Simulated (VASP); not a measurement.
# SnO2 (P4_2/mnm) in VASP: single point with PBE

Aim: the single point of SnO2 with PBE.

Program: VASP 6.6.1. These are calculated values, not measurements. Logs are shortened: lines on timing, memory, paths and dates and some standing lists are left out, and cuts for length are marked.

## 1. The cell of the first run

It takes space group P4_2/mnm (No. 136, tetragonal). Conventional cell: a = 4.827 Å, b = 4.827 Å, c = 3.238 Å, α = 90.00°, β = 90.00°, γ = 90.00°. Sn (site symmetry mmm) has 6 O at 2.09 Å within 2.8 Å. O (site symmetry m2m) has 3 Sn at 2.09 Å and 1 O at 2.64 Å within 2.8 Å.

## 2. Single point, PBE

INCAR reads:

```
PREC     = Accurate       # precision mode
ENCUT    = 600            # plane-wave cutoff, eV
EDIFF    = 1E-6           # SCF threshold, eV
ISMEAR   = -1             # smearing method
SIGMA    = 0.01           # smearing width, eV
LREAL    = F              # projectors in reciprocal space
LASPH    = T              # aspherical terms in the spheres
NELM     = 120            # most SCF steps
ALGO     = Normal         # electronic algorithm
ISIF     = 2              # what is computed and relaxed
LWAVE    = F              # write WAVECAR
LCHARG   = F              # write CHGCAR
GGA      = PE             # functional
NBANDS   = 122            # bands
GGA_COMPAT= F
```

KPOINTS reads:

```
Automatic mesh
0
Gamma
  1 1 1
```

POSCAR reads:

```
SnO2
1.0
    4.8274600300      4.8274600300      0.0000000000
   -4.8274600300      4.8274600300      0.0000000000
    0.0000000000      0.0000000000      6.4759066800
Sn O
8 16
Direct
    0.0000000000      0.5000000000      0.2500000000
    0.5000000000      0.0000000000      0.2500000000
    0.0000000000      0.0000000000      0.0000000000
    0.5000000000      0.5000000000      0.0000000000
    0.0000000000      0.5000000000      0.7500000000
    0.5000000000      0.0000000000      0.7500000000
    0.0000000000      0.0000000000      0.5000000000
    0.5000000000      0.5000000000      0.5000000000
    0.0000000000      0.8065971000      0.2500000000
    0.5000000000      0.3065971000      0.2500000000
    0.0000000000      0.1934029000      0.2500000000
    0.5000000000      0.6934029000      0.2500000000
    0.3065971000      0.0000000000      0.0000000000
    0.8065971000      0.5000000000      0.0000000000
    0.1934029000      0.5000000000      0.0000000000
    0.6934029000      0.0000000000      0.0000000000
    0.0000000000      0.8065971000      0.7500000000
    0.5000000000      0.3065971000      0.7500000000
    0.0000000000      0.1934029000      0.7500000000
    0.5000000000      0.6934029000      0.7500000000
    0.3065971000      0.0000000000      0.5000000000
    0.8065971000      0.5000000000      0.5000000000
    0.1934029000      0.5000000000      0.5000000000
    0.6934029000      0.0000000000      0.5000000000
```

Potentials or basis: VASP PAW PBE potentials, release 64 (Sn_d, O).

Run with:

```sh
> cat potpaw_PBE.64/Sn_d/POTCAR potpaw_PBE.64/O/POTCAR > POTCAR
> mpirun -np 1 vasp_gam > vasp.out
```

OUTCAR:

```text
PREC = Accurate
   ENCUT = 600
   EDIFF = 1E-6
   ISMEAR = -1
   LREAL = F
   LASPH = T
   NELM = 120
   ISIF = 2
   GGA = PE

 ion  position               nearest neighbor table
   1  0.000  0.500  0.250-  14 2.09  15 2.09  22 2.09  23 2.09   9 2.09  11 2.09   5 3.24   5 3.24

   2  0.500  0.000  0.250-  13 2.09  16 2.09  21 2.09  24 2.09  10 2.09  12 2.09   6 3.24   6 3.24

   3  0.000  0.000  0.000-   9 2.09  11 2.09  17 2.09  19 2.09  13 2.09  16 2.09   7 3.24   7 3.24

   4  0.500  0.500  0.000-  10 2.09  12 2.09  18 2.09  20 2.09  14 2.09  15 2.09   8 3.24   8 3.24

   5  0.000  0.500  0.750-  14 2.09  15 2.09  22 2.09  23 2.09  17 2.09  19 2.09   1 3.24   1 3.24

   6  0.500  0.000  0.750-  13 2.09  16 2.09  21 2.09  24 2.09  18 2.09  20 2.09   2 3.24   2 3.24

   7  0.000  0.000  0.500-   9 2.09  11 2.09  17 2.09  19 2.09  21 2.09  24 2.09   3 3.24   3 3.24

   8  0.500  0.500  0.500-  10 2.09  12 2.09  18 2.09  20 2.09  22 2.09  23 2.09   4 3.24   4 3.24

   9  0.000  0.807  0.250-   3 2.09   7 2.09   1 2.09
  10  0.500  0.307  0.250-   4 2.09   8 2.09   2 2.09
  11  0.000  0.193  0.250-   3 2.09   7 2.09   1 2.09
  12  0.500  0.693  0.250-   4 2.09   8 2.09   2 2.09
  13  0.307  0.000  0.000-   2 2.09   6 2.09   3 2.09
  14  0.807  0.500  0.000-   1 2.09   5 2.09   4 2.09
[... 8 lines left out ...]
  23  0.193  0.500  0.500-   1 2.09   5 2.09   8 2.09
  24  0.693  0.000  0.500-   2 2.09   6 2.09   7 2.09

  LATTYP: Found a simple tetragonal cell.
 ALAT       =     6.8270594462
 C/A-ratio  =     0.9485645659

  Lattice vectors:

 A1 = (   4.8274600300,   4.8274600300,   0.0000000000)
 A2 = (  -4.8274600300,   4.8274600300,   0.0000000000)
 A3 = (   0.0000000000,   0.0000000000,   6.4759066800)

Analysis of symmetry for initial positions (statically):
=====================================================================
 Subroutine PRICEL returns following result:

  LATTYP: Found a simple tetragonal cell.
 ALAT       =     4.8274600300
 C/A-ratio  =     0.6707364369

  Lattice vectors:

 A1 = (   4.8274600300,   0.0000000000,   0.0000000000)
 A2 = (   0.0000000000,   4.8274600300,   0.0000000000)
 A3 = (   0.0000000000,   0.0000000000,   3.2379533400)

   4 primitive cells build up your supercell.

 Routine SETGRP: Setting up the symmetry group for a
 simple tetragonal supercell.

 Subroutine GETGRP returns: Found 16 space group operations
 (whereof  8 operations were pure point group operations)
 out of a pool of 16 trial point group operations.

The static configuration has the point symmetry D_2h.
 The point group associated with its full space group is D_4h.

Analysis of symmetry for dynamics (positions and initial velocities):
=====================================================================
 Subroutine PRICEL returns following result:

  LATTYP: Found a simple tetragonal cell.
 ALAT       =     4.8274600300
 C/A-ratio  =     0.6707364369

  Lattice vectors:

 A1 = (   4.8274600300,   0.0000000000,   0.0000000000)
 A2 = (   0.0000000000,   4.8274600300,   0.0000000000)
 A3 = (   0.0000000000,   0.0000000000,   3.2379533400)

   4 primitive cells build up your supercell.

 Routine SETGRP: Setting up the symmetry group for a
 simple tetragonal supercell.

 Subroutine GETGRP returns: Found 16 space group operations
 (whereof  8 operations were pure point group operations)
 out of a pool of 16 trial point group operations.

The dynamic configuration has the point symmetry D_2h.
 The point group associated with its full space group is D_4h.

 Subroutine INISYM returns: Found 16 space group operations
 (whereof  8 operations are pure point group operations),
 and found     4 'primitive' translations

----------------------------------------------------------------------------------------

                                     Primitive cell

  volume of cell :      75.4585

  direct lattice vectors                    reciprocal lattice vectors
     4.827460030  0.000000000  0.000000000     0.207148271  0.000000000  0.000000000
     0.000000000  4.827460030  0.000000000     0.000000000  0.207148271  0.000000000
     0.000000000  0.000000000  3.237953340     0.000000000  0.000000000  0.308837063

  length of vectors
     4.827460030  4.827460030  3.237953340     0.207148271  0.207148271  0.308837063

  position of ions in fractional coordinates (direct lattice)
     0.500000000  0.500000000  0.500000000
     0.000000000  0.000000000  0.000000000
     0.193402900  0.806597100  0.500000000
     0.806597100  0.193402900  0.500000000
     0.306597100  0.306597100  0.000000000
     0.693402900  0.693402900  0.000000000

  ion indices of the primitive-cell ions
   primitive index   ion index
                 1           1
                 2           3
                 3           9
                 4          11
                 5          14
                 6          15

----------------------------------------------------------------------------------------

 KPOINTS: Automatic mesh

Automatic generation of k-mesh.
 Grid dimensions read from file:
 generate k-points for:    1    1    1

 Generating k-lattice:

  Cartesian coordinates                     Fractional coordinates (reciprocal lattice)
     0.103574136  0.103574136  0.000000000     1.000000000  0.000000000  0.000000000
    -0.103574136  0.103574136  0.000000000     0.000000000  1.000000000  0.000000000
     0.000000000  0.000000000  0.154418532     0.000000000  0.000000000  1.000000000

  Length of vectors
     0.146475947  0.146475947  0.154418532

  Shift w.r.t. Gamma in fractional coordinates (k-lattice)
     0.000000000  0.000000000  0.000000000

 Subroutine IBZKPT returns following result:
 ===========================================

 Found      1 irreducible k-points:

 Following reciprocal coordinates:
            Coordinates               Weight
  0.000000  0.000000  0.000000      1.000000
   k-points           NKPTS =      1   k-points in BZ     NKDIM =      1   number of bands    NBANDS=    122
   number of dos      NEDOS =    301   number of ions     NIONS =     24
   total plane-waves  NPLWV = 169344
   dimension x,y,z NGX =    56 NGY =   56 NGZ =   54
   dimension x,y,z NGXF=   112 NGYF=  112 NGZF=  108
   ions per type =               8  16
   NGX,Y,Z   is equivalent  to a cutoff of  13.64, 13.64, 13.86 a.u.
   NGXF,Y,Z  is equivalent  to a cutoff of  27.27, 27.27, 27.73 a.u.
 SYSTEM =  unknown system
   PREC   = accura    normal or accurate (medium, high low for compatibility)
   ISTART =      0    job   : 0-new  1-cont  2-samecut
   ICHARG =      2    charge: 1-file 2-atom 10-const
   ISPIN  =      1    spin polarized calculation?
   LNONCOLLINEAR =      F non collinear calculations
   LSORBIT =      F    spin-orbit coupling
   LASPH  =      T    aspherical Exc in radial PAW
   ENCUT  =  600.0 eV  44.10 Ry    6.64 a.u.  13.64 13.64 12.93*2*pi/ulx,y,z
   NELM   =    120;   NELMIN=  2; NELMDL= -5     # of ELM steps
   EDIFF  = 0.1E-05   stopping-criterion for ELM
   LREAL  =      F    real-space projection
   EDIFFG = 0.1E-04   stopping-criterion for IOM
   NSW    =      0    number of steps for IOM
   IBRION =     -1    ionic relax: 0-MD 1-quasi-New 2-CG
   NFREE  =      0    steps in history (QN), initial steepest desc. (CG)
   ISIF   =      2    stress and relaxation
   ISYM   =      2    0-nonsym 1-usesym 2-fastsym
   POTIM  = 0.5000    time-step for ionic-motion
   TEBEG  =    0.0;   TEEND  =   0.0 temperature during run
   PSTRESS=    0.0 pullay stress
   NELECT =     208.0000    total number of electrons
   NUPDOWN=      -1.0000    fix difference up-down
   EMIN   =  10.00;   EMAX   =-10.00  energy-range for DOS
   EFERMI =   0.00;   METHOD = LEGACY
   ISMEAR =    -1;   SIGMA  =   0.01  broadening in eV -4-tet -1-fermi 0-gaus
   EFERMI_NEDOS =   21; number of points for ismear=-14 and -15
   IALGO  =     38    algorithm
   IMIX   =      4    mixing-type and parameters
     AMIX     =   0.40;   BMIX     =  1.00
     AMIX_MAG =   1.60;   BMIX_MAG =  1.00
  volume/ion in A,a.u.               =      12.58        84.87
  Fermi-wavevector in a.u.,A,eV,Ry     =   1.446017  2.732575 28.449294  2.090964
  Thomas-Fermi vector in A             =   2.564133
   LORBIT       =      0    0 simple, 1 ext, 2 COOP (PROOUT), +10 PAW based schemes
   GGA     = PE    functional components
   LHFCALC =     F    Hartree Fock is set to
   AEXX    =    0.0000 exact exchange contribution
   IVDW    =     0    specifies the selected vdW correction
   LEPSILON=     F    determine dielectric tensor
   LRPA    =     F    only Hartree local field effects (RPA)
 non-spin polarized calculation
  energy-cutoff  :      600.00
  volume of cell :      301.83
 maximum number of plane-waves:      5029
 NGX is ok and might be reduce to    54

 number of electron     207.9999985 magnetization

 Free energy of the ion-electron system (eV)
  ---------------------------------------------------
  ext. energy  EPLUGINS =         0.00000000
  ---------------------------------------------------
  free energy    TOTEN  =      -146.25496099 eV

  energy without entropy =     -146.25496099  energy(sigma->0) =     -146.25496099

 E-fermi :   5.9616     XC(G=0): -10.9488

 val. band max:        5.6374944437   @ k =   0.0000   0.0000   0.0000
 cond. band min:       6.2250211010   @ k =   0.0000   0.0000   0.0000
 fundamental gap:      0.5875266572
 Fermi energy:         5.9615513536

 k-point     1 :       0.0000    0.0000    0.0000
  band No.  band energies     occupation
      1     -15.5291      2.00000
      2     -15.3423      2.00000
      3     -15.3423      2.00000
      4     -15.3327      2.00000
      5     -15.3327      2.00000
      6     -15.2916      2.00000
[... 108 lines left out ...]
    115      12.7269      0.00000
    116      12.7269      0.00000
 [bands above 116 left out]

------------------------ aborting loop because EDIFF is reached ----------------------------------------

  FORCE on cell =-STRESS in cart. coord.  units (eV):
  Direction    XX          YY          ZZ          XY          YZ          ZX
  --------------------------------------------------------------------------------------
  -------------------------------------------------------------------------------------
  Total        0.4920080      0.4920080     -3.7555542      0.0000000      0.0000000      0.0000000
  in kB        2.6116487      2.6116487    -19.9350196      0.0000000      0.0000000      0.0000000
  external PRESSURE =      -4.9039074 kB  Pullay stress =       0.0000000 kB

 VOLUME and BASIS-vectors are now :
 -----------------------------------------------------------------------------
  energy-cutoff  :      600.00
  volume of cell :      301.83
      direct lattice vectors                 reciprocal lattice vectors
     4.827460030  4.827460030  0.000000000     0.103574136  0.103574136  0.000000000
    -4.827460030  4.827460030  0.000000000    -0.103574136  0.103574136  0.000000000
     0.000000000  0.000000000  6.475906680     0.000000000  0.000000000  0.154418532

 POSITION                                       TOTAL-FORCE (eV/Angst)
 -----------------------------------------------------------------------------------
     -2.41373      2.41373      1.61898         0.000000     -0.000000     -0.000000
      2.41373      2.41373      1.61898         0.000000     -0.000000     -0.000000
      0.00000      0.00000      0.00000         0.000000     -0.000000     -0.000000
      0.00000      4.82746      0.00000         0.000000     -0.000000     -0.000000
     -2.41373      2.41373      4.85693         0.000000     -0.000000     -0.000000
      2.41373      2.41373      4.85693         0.000000     -0.000000     -0.000000
[... 16 lines left out ...]
     -1.48009      3.34737      3.23795        -0.059300     -0.059300      0.000000
      3.34737      3.34737      3.23795        -0.059300     -0.059300      0.000000
 -----------------------------------------------------------------------------------
    total drift:                               -0.000000      0.000000      0.000000

  FREE ENERGIE OF THE ION-ELECTRON SYSTEM (eV)
  ---------------------------------------------------
  free  energy   TOTEN  =      -146.2549609943 eV

  energy  without entropy=     -146.2549609943  energy(sigma->0) =     -146.25496099
```

It took 92 s on 1 thread of Intel Xeon 8481C, shared host; peak memory 0.41 GiB.

Results:

- Free energy: -146.2550 eV
- Pressure: -0.5 GPa
- Largest force: 0.084 eV/Å

Forces on the atoms (eV/Å):
```
Sn   0.000  0.000  0.000
Sn   0.000  0.000  0.000
Sn   0.000  0.000  0.000
Sn   0.000  0.000  0.000
Sn   0.000  0.000  0.000
Sn   0.000  0.000  0.000
Sn   0.000  0.000  0.000
Sn   0.000  0.000  0.000
O   -0.059  0.059  0.000
O   -0.059  0.059  0.000
O    0.059 -0.059  0.000
O    0.059 -0.059  0.000
O    0.059  0.059  0.000
O    0.059  0.059  0.000
O   -0.059 -0.059  0.000
O   -0.059 -0.059  0.000
O   -0.059  0.059  0.000
O   -0.059  0.059  0.000
O    0.059 -0.059  0.000
O    0.059 -0.059  0.000
O    0.059  0.059  0.000
O    0.059  0.059  0.000
O   -0.059 -0.059  0.000
O   -0.059 -0.059  0.000
```

Stress tensor (GPa, compression positive):
```
 0.26  0.00  0.00
 0.00  0.26  0.00
 0.00  0.00 -1.99
```

Caveat: the k points lie up to 0.97 Å⁻¹ apart, too coarse for converged energies, forces and pressures; spin-orbit coupling is left out, which moves the levels of the heavy elements.
